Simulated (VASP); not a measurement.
# Ru3C (R-3c) in VASP: further runs

The runs below take Ru3C through single point, with PBE.

Everything below comes from runs of VASP 6.6.1. Logs are shortened: lines on timing, memory, paths and dates and some standing lists are left out, and cuts for length are marked.

## Step 1: The cell of the first run

It takes space group R-3c (No. 167, trigonal). Conventional cell: a = 4.825 Å, b = 4.825 Å, c = 13.692 Å, α = 90.00°, β = 90.00°, γ = 120.00°. Ru (site symmetry 2) has 2 C at 1.97 Å within 2.6 Å. C (site symmetry -3) has 6 Ru at 1.97 Å within 2.6 Å.

## Step 2: Single point, PBE

Contents of INCAR:

```
PREC = Accurate ; ENCUT = 600
EDIFF = 1E-6 ; ISMEAR = 0
SIGMA = 0.0192 ; LREAL = False
LASPH = True ; NELM = 120
ALGO = Normal ; ISIF = 2
LWAVE = False ; LCHARG = False
GGA = PE ; NBANDS = 56
GGA_COMPAT = False
```

Contents of KPOINTS:

```
Automatic mesh
0
Gamma
  5 5 5
```

Contents of POSCAR:

```
Ru3C
1.0
    4.8250900000      0.0000000000      0.0000000000
   -2.4125450000      4.1786570000      0.0000000000
   -2.4125450000      1.3928860000      4.5640390000
Ru C
6 2
Direct
    0.5833000000      0.7500000000      0.7500000000
    0.2500000000      0.0833000000      0.7500000000
    0.9167000000      0.4167000000      0.7500000000
    0.4167000000      0.2500000000      0.2500000000
    0.7500000000      0.9167000000      0.2500000000
    0.0833000000      0.5833000000      0.2500000000
    0.0000000000      0.0000000000      0.0000000000
    0.5000000000      0.5000000000      0.5000000000
```

Potentials or basis: VASP PAW PBE potentials, release 64 (Ru_pv, C).

Launch:

```console
> cat potpaw_PBE.64/Ru_pv/POTCAR potpaw_PBE.64/C/POTCAR > POTCAR
> mpirun -np 1 vasp_std > vasp.out
```

OUTCAR:

```text
PREC = Accurate
   ENCUT = 600
   EDIFF = 1E-6
   ISMEAR = 0
   LREAL = False
   LASPH = True
   NELM = 120
   ISIF = 2
   GGA = PE

 ion  position               nearest neighbor table
   1  0.583  0.750  0.750-   7 1.97   8 1.97   2 2.79   3 2.79   3 2.79   2 2.79   2 2.79   3 2.79
                             4 2.79   4 2.79   5 2.79   6 2.79   5 2.79   6 2.79
   2  0.250  0.083  0.750-   7 1.97   8 1.97   1 2.79   3 2.79   1 2.79   3 2.79   3 2.79   1 2.79
                             5 2.79   5 2.79   4 2.79   6 2.79   6 2.79   4 2.79
   3  0.917  0.417  0.750-   8 1.97   7 1.97   1 2.79   2 2.79   1 2.79   2 2.79   2 2.79   1 2.79
                             6 2.79   6 2.79   4 2.79   5 2.79   5 2.79   4 2.79
   4  0.417  0.250  0.250-   7 1.97   8 1.97   6 2.79   5 2.79   6 2.79   5 2.79   6 2.79   5 2.79
                             1 2.79   1 2.79   2 2.79   3 2.79   3 2.79   2 2.79
   5  0.750  0.917  0.250-   7 1.97   8 1.97   4 2.79   6 2.79   4 2.79   6 2.79   6 2.79   4 2.79
                             2 2.79   2 2.79   1 2.79   3 2.79   3 2.79   1 2.79
   6  0.083  0.583  0.250-   8 1.97   7 1.97   4 2.79   5 2.79   4 2.79   5 2.79   5 2.79   4 2.79
                             3 2.79   3 2.79   1 2.79   2 2.79   2 2.79   1 2.79
   7  0.000  0.000  0.000-   2 1.97   5 1.97   3 1.97   6 1.97   1 1.97   4 1.97
   8  0.500  0.500  0.500-   3 1.97   6 1.97   5 1.97   2 1.97   1 1.97   4 1.97

  LATTYP: Found a trigonal (rhomboedric) cell.
 ALAT       =     5.3470526515
 COS(alpha) =     0.5928513051

  Lattice vectors:

 A1 = (   0.0000000000,  -2.7857710000,   4.5640390000)
 A2 = (   2.4125450000,   1.3928860000,   4.5640390000)
 A3 = (  -2.4125450000,   1.3928860000,   4.5640390000)

Analysis of symmetry for initial positions (statically):
=====================================================================
 Subroutine PRICEL returns:
 Original cell was already a primitive cell.

 Routine SETGRP: Setting up the symmetry group for a
 trigonal (rhombohedral) supercell.

 Subroutine GETGRP returns: Found 12 space group operations
 (whereof  6 operations were pure point group operations)
 out of a pool of 12 trial point group operations.

The static configuration has the point symmetry S_6 .
 The point group associated with its full space group is D_3d.

Analysis of symmetry for dynamics (positions and initial velocities):
=====================================================================
 Subroutine PRICEL returns:
 Original cell was already a primitive cell.

 Routine SETGRP: Setting up the symmetry group for a
 trigonal (rhombohedral) supercell.

 Subroutine GETGRP returns: Found 12 space group operations
[... 119 lines left out ...]
   TEBEG  =    0.0;   TEEND  =   0.0 temperature during run
   PSTRESS=    0.0 pullay stress
   NELECT =      92.0000    total number of electrons
   NUPDOWN=      -1.0000    fix difference up-down
   EMIN   =  10.00;   EMAX   =-10.00  energy-range for DOS
   EFERMI =   0.00;   METHOD = LEGACY
   ISMEAR =     0;   SIGMA  =   0.02  broadening in eV -4-tet -1-fermi 0-gaus
   EFERMI_NEDOS =   21; number of points for ismear=-14 and -15
   IALGO  =     38    algorithm
   IMIX   =      4    mixing-type and parameters
     AMIX     =   0.40;   BMIX     =  1.00
     AMIX_MAG =   1.60;   BMIX_MAG =  1.00
  volume/ion in A,a.u.               =      11.50        77.62
  Fermi-wavevector in a.u.,A,eV,Ry     =   1.636968  3.093422 36.459060  2.679665
  Thomas-Fermi vector in A             =   2.728186
   LORBIT       =      0    0 simple, 1 ext, 2 COOP (PROOUT), +10 PAW based schemes
   GGA     = PE    functional components
   LHFCALC =     F    Hartree Fock is set to
   AEXX    =    0.0000 exact exchange contribution
   IVDW    =     0    specifies the selected vdW correction
   LEPSILON=     F    determine dielectric tensor
   LRPA    =     F    only Hartree local field effects (RPA)
 non-spin polarized calculation
 Gauss-broadening in eV      SIGMA  =   0.02
  energy-cutoff  :      600.00
  volume of cell :       92.02
 maximum number of plane-waves:      3099
   NGX = 19   NGY = 19   NGZ = 21

 number of electron      92.0000004 magnetization

 Free energy of the ion-electron system (eV)
  ---------------------------------------------------
  ext. energy  EPLUGINS =         0.00000000
  ---------------------------------------------------
  free energy    TOTEN  =       -70.76174582 eV

  energy without entropy =      -70.75935252  energy(sigma->0) =      -70.76054917

 E-fermi :  12.7698     XC(G=0): -14.0245

 val. band max:       12.7694492455   @ k =   0.4000   0.2000  -0.0000
 cond. band min:      12.8072288562   @ k =   0.2000  -0.2000   0.2000
 fundamental gap:      0.0377796107
 Fermi energy:        12.7698246798

 k-point     1 :       0.0000    0.0000    0.0000
  band No.  band energies     occupation
      1     -31.0084      2.00000
      2     -30.7976      2.00000
      3     -30.7976      2.00000
      4     -30.6134      2.00000
      5     -30.5422      2.00000
      6     -30.5316      2.00000
[... 1110 lines left out ...]
     55      16.8955      0.00000
     56      16.9731      0.00000

------------------------ aborting loop because EDIFF is reached ----------------------------------------

  FORCE on cell =-STRESS in cart. coord.  units (eV):
  Direction    XX          YY          ZZ          XY          YZ          ZX
  --------------------------------------------------------------------------------------
  -------------------------------------------------------------------------------------
  Total       12.0138443     12.0138816     17.6270669      0.0000000      0.0000013     -0.0000000
  in kB      209.1708168    209.1714659    306.9015960      0.0000000      0.0000224     -0.0000000
  external PRESSURE =     241.7479596 kB  Pullay stress =       0.0000000 kB

 VOLUME and BASIS-vectors are now :
 -----------------------------------------------------------------------------
  energy-cutoff  :      600.00
  volume of cell :       92.02
      direct lattice vectors                 reciprocal lattice vectors
     4.825090000  0.000000000  0.000000000     0.207250020  0.119655669  0.073034716
    -2.412545000  4.178657000  0.000000000     0.000000000  0.239311339 -0.073034742
    -2.412545000  1.392886000  4.564039000     0.000000000  0.000000000  0.219104175

 POSITION                                       TOTAL-FORCE (eV/Angst)
 -----------------------------------------------------------------------------------
     -0.80434      4.17866      3.42303        -1.256745      0.000000     -0.000000
     -0.80410      1.39275      3.42303         0.628372     -1.088374     -0.000000
      1.60844      2.78591      3.42303         0.628372      1.088374     -0.000000
      0.80434      1.39289      1.14101         1.256745      0.000000      0.000000
      0.80410      4.17880      1.14101        -0.628372      1.088374      0.000000
     -1.60844      2.78563      1.14101        -0.628372     -1.088374      0.000000
      0.00000      0.00000      0.00000         0.000000      0.000000      0.000000
      0.00000      2.78577      2.28202         0.000000      0.000000      0.000000
 -----------------------------------------------------------------------------------
    total drift:                               -0.000000     -0.000000      0.000000

  FREE ENERGIE OF THE ION-ELECTRON SYSTEM (eV)
  ---------------------------------------------------
  free  energy   TOTEN  =       -70.7617458161 eV

  energy  without entropy=      -70.7593525190  energy(sigma->0) =      -70.76054917
```

OSZICAR:

```text
N       E                     dE             d eps       ncg     rms          rms(c)
DAV:   1     0.124604771448E+04    0.12460E+04   -0.59337E+04  2128   0.202E+03
DAV:   2    -0.191624214622E+02   -0.12652E+04   -0.12297E+04  2216   0.602E+02
DAV:   3    -0.780145397401E+02   -0.58852E+02   -0.56020E+02  2528   0.127E+02
DAV:   4    -0.796841488696E+02   -0.16696E+01   -0.16593E+01  2384   0.190E+01
DAV:   5    -0.797209365190E+02   -0.36788E-01   -0.36776E-01  2520   0.261E+00    0.541E+01
DAV:   6    -0.710156347726E+02    0.87053E+01   -0.49740E+01  2528   0.346E+01    0.123E+01
DAV:   7    -0.708108046633E+02    0.20483E+00   -0.26287E+00  2320   0.872E+00    0.101E+01
DAV:   8    -0.708091064000E+02    0.16983E-02   -0.68977E-01  2456   0.268E+00    0.130E+00
DAV:   9    -0.707605621060E+02    0.48544E-01   -0.19520E-01  2536   0.163E+00    0.515E-01
DAV:  10    -0.707617142836E+02   -0.11522E-02   -0.13995E-02  2416   0.578E-01    0.104E-01
DAV:  11    -0.707617517405E+02   -0.37457E-04   -0.31599E-04  2792   0.756E-02    0.411E-02
DAV:  12    -0.707617443596E+02    0.73809E-05   -0.28909E-05  2328   0.247E-02    0.103E-02
DAV:  13    -0.707617457238E+02   -0.13642E-05   -0.19317E-06  1832   0.697E-03    0.248E-03
DAV:  14    -0.707617458161E+02   -0.92317E-07   -0.15136E-07  1376   0.212E-03
   1 F= -.70761746E+02 E0= -.70760549E+02  d E =-.239330E-02
```

Wall time 3.3 min (1 thread of Intel Xeon 8481C, shared host); peak memory 0.31 GiB.

What came out:

```
Free energy            : -70.7617 eV
Pressure               : 24.2 GPa
Largest force          : 1.257 eV/Å
Band gap on the k mesh : zero (bands 46 and 47 overlap by 0.29 eV)
```

Forces in eV/Å, atoms in the order of the input:
```
Ru  -1.257  0.000  0.000
Ru   0.628 -1.088  0.000
Ru   0.628  1.088  0.000
Ru   1.257  0.000  0.000
Ru  -0.628  1.088  0.000
Ru  -0.628 -1.088  0.000
C    0.000  0.000  0.000
C    0.000  0.000  0.000
```

Levels at points of the mesh, in eV from the Fermi level:
```tsv
k point	band 44	band 45	band 46	band 47	band 48	band 49
(0.00, 0.00, 0.00)	-1.63	-1.59	-0.68	0.22	0.22	0.38
```

Caveat: the stress differs along the axes, from 21 to 31 GPa; forces of over 1 eV/Å act on the atoms, so gaps and moduli don't describe the material at rest.

## Step 3: Single point, PBE

Contents of INCAR:

```
SYSTEM = Ru3C
PREC = Accurate
ENCUT = 600
EDIFF = 1E-6
ISMEAR = 1
SIGMA = 0.1
LREAL = .FALSE.
LASPH = .TRUE.
NELM = 120
ALGO = Normal
ISIF = 2
LWAVE = .FALSE.
LCHARG = .FALSE.
GGA = PE
NBANDS = 56
GGA_COMPAT = .FALSE.
```

Contents of KPOINTS:

```
regular mesh
0
G
  5 5 5
  0 0 0
```

POSCAR is that of step 2.

Potentials or basis: VASP PAW PBE potentials, release 64 (Ru_pv, C).

Launch:

```console
> cat potpaw_PBE.64/Ru_pv/POTCAR potpaw_PBE.64/C/POTCAR > POTCAR
> mpirun -np 1 vasp_std > vasp.out
```

Run time: 2.7 min. Hardware: 1 thread of Intel Xeon 8481C, shared host; peak memory 0.31 GiB.

It converged, with:

```yaml
Free_energy: -70.7626 eV
Pressure: 24.2 GPa
Largest_force: 1.250 eV/Å
Band_gap_on_the_k_mesh: zero (bands 46 and 47 overlap by 0.29 eV)
```

Forces in eV/Å, atoms in the order of the input:
```
Ru  -1.250  0.000  0.000
Ru   0.625 -1.082  0.000
Ru   0.625  1.082  0.000
Ru   1.250  0.000  0.000
Ru  -0.625  1.082  0.000
Ru  -0.625 -1.082  0.000
C    0.000  0.000  0.000
C    0.000  0.000  0.000
```

Stress tensor (GPa, compression positive):
```
21.00  0.00  0.00
 0.00 21.00  0.00
 0.00  0.00 30.49
```

Levels at points of the mesh, in eV from the Fermi level:
```tsv
k point	band 44	band 45	band 46	band 47	band 48	band 49
(0.00, 0.00, 0.00)	-1.64	-1.59	-0.69	0.21	0.21	0.37
```

Caveat: the stress differs along the axes, from 21 to 30 GPa; forces of over 1 eV/Å act on the atoms, so gaps and moduli don't describe the material at rest.

## Step 4: Single point, PBE

Contents of INCAR:

```
SYSTEM = Ru3C
PREC = Accurate ; ENCUT = 600
EDIFF = 1E-6 ; ISMEAR = 0
SIGMA = 0.005 ; LREAL = .False.
LASPH = .True. ; NELM = 120
ALGO = Normal ; ISIF = 2
LWAVE = .False. ; LCHARG = .False.
GGA = PE ; NBANDS = 56
GGA_COMPAT = .False.
```

Contents of KPOINTS:

```
Automatic mesh
0
Gamma
  5 5 5
  0 0 0
```

POSCAR is that of step 3.

Launch:

```console
> cat potpaw_PBE.64/Ru_pv/POTCAR potpaw_PBE.64/C/POTCAR > POTCAR
> mpirun -np 1 vasp_std > vasp.out
```

Run time: 2.3 min. Hardware: 1 thread of Intel Xeon 8481C, shared host; peak memory 0.31 GiB.

Results (log left out):

```yaml
Free_energy: -70.7601 eV
Pressure: 24.2 GPa
Largest_force: 1.262 eV/Å
Band_gap_on_the_k_mesh: zero (bands 46 and 47 overlap by 0.29 eV)
```

Forces on the atoms (eV/Å):
```
Ru  -1.262  0.000  0.000
Ru   0.631 -1.093  0.000
Ru   0.631  1.093  0.000
Ru   1.262  0.000  0.000
Ru  -0.631  1.093  0.000
Ru  -0.631 -1.093  0.000
C    0.000  0.000  0.000
C    0.000  0.000  0.000
```

Stress tensor (GPa, compression positive):
```
20.84  0.00  0.00
 0.00 20.84  0.00
 0.00  0.00 30.84
```

Levels at points of the mesh, in eV from the Fermi level:
```tsv
k point	band 42	band 43	band 44	band 45	band 46	band 47	band 48	band 49	band 50	band 51
(0.00, 0.00, 0.00)	-1.69	-1.68	-1.63	-1.59	-0.68	0.22	0.22	0.38	0.38	1.88
```

Caveat: the stress differs along the axes, from 21 to 31 GPa; forces of over 1 eV/Å act on the atoms, so gaps and moduli don't describe the material at rest.

## Step 5: Summary

```csv
smearing,gap on the mesh (eV),pressure (GPa),largest force (eV/Å)
gaussian 0.0192 eV,none,24.2,1.26
methfessel-paxton 0.1 eV,none,24.2,1.25
gaussian 0.005 eV,none,24.2,1.26
```

Alike in all rows: task single point; level PBE; potentials or basis VASP PAW PBE potentials, release 64 (Ru_pv, C); no spin polarisation; cell as given; k mesh 5 × 5 × 5; cutoff (eV) 600.

Caveats: forces of over 1 eV/Å act on the atoms, so gaps and moduli don't describe the material at rest; the stress differs along the axes, from 21 to 31 GPa (at least some runs); the stress differs along the axes, from 21 to 30 GPa (at least some runs).

Total energies depend on the potentials used, so only differences within one code and one set of settings carry meaning.

The gap in the log of VASP goes by the Fermi energy; the results here count the filled bands.